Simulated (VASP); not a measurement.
Y, 1 atom in the cell. It takes space group Im-3m (No. 229, cubic). The conventional cell has a = 4.046 Å, b = 4.046 Å, c = 4.046 Å, α = 90.00°, β = 90.00°, γ = 90.00°. Within 4.6 Å of Y (site symmetry m-3m) lie 14 Y at 3.50 to 4.05 Å. This isn't the form of Y at room conditions, which is hcp.

| Property | Result |
| --- | --- |
| Program | VASP 6.6.1 |
| Task | single point |
| Functional | r2SCAN |
| Potentials or basis | VASP PAW PBE potentials, release 64 (Y_sv) |
| Cutoff | 550 eV |
| k mesh | 14 × 14 × 14 |
| Occupations | gaussian, width 0.05 eV |
| Spin | no spin polarisation |
| Dipole correction | no |
| Further INCAR settings | ALGO = Normal; EDIFF = 1e-06; NBANDS = 12 |

Potentials or basis: VASP PAW PBE potentials, release 64 (Y_sv).

Run with:

```bash
$ cat potpaw_PBE.64/Y_sv/POTCAR > POTCAR
$ cp INCAR.step1 INCAR
$ mpirun -np 1 vasp_std > vasp.out
$ cp INCAR.step2 INCAR
$ mpirun -np 1 vasp_std > vasp.out
```

Hardware: 1 thread of Intel Xeon 8481C, on a shared host.

Question: Estimate the wall time of this run.

Answer: Run time: 2.7 min on 1 thread of Intel Xeon 8481C (shared host), peak memory 0.22 GiB. Counts: k points 104.
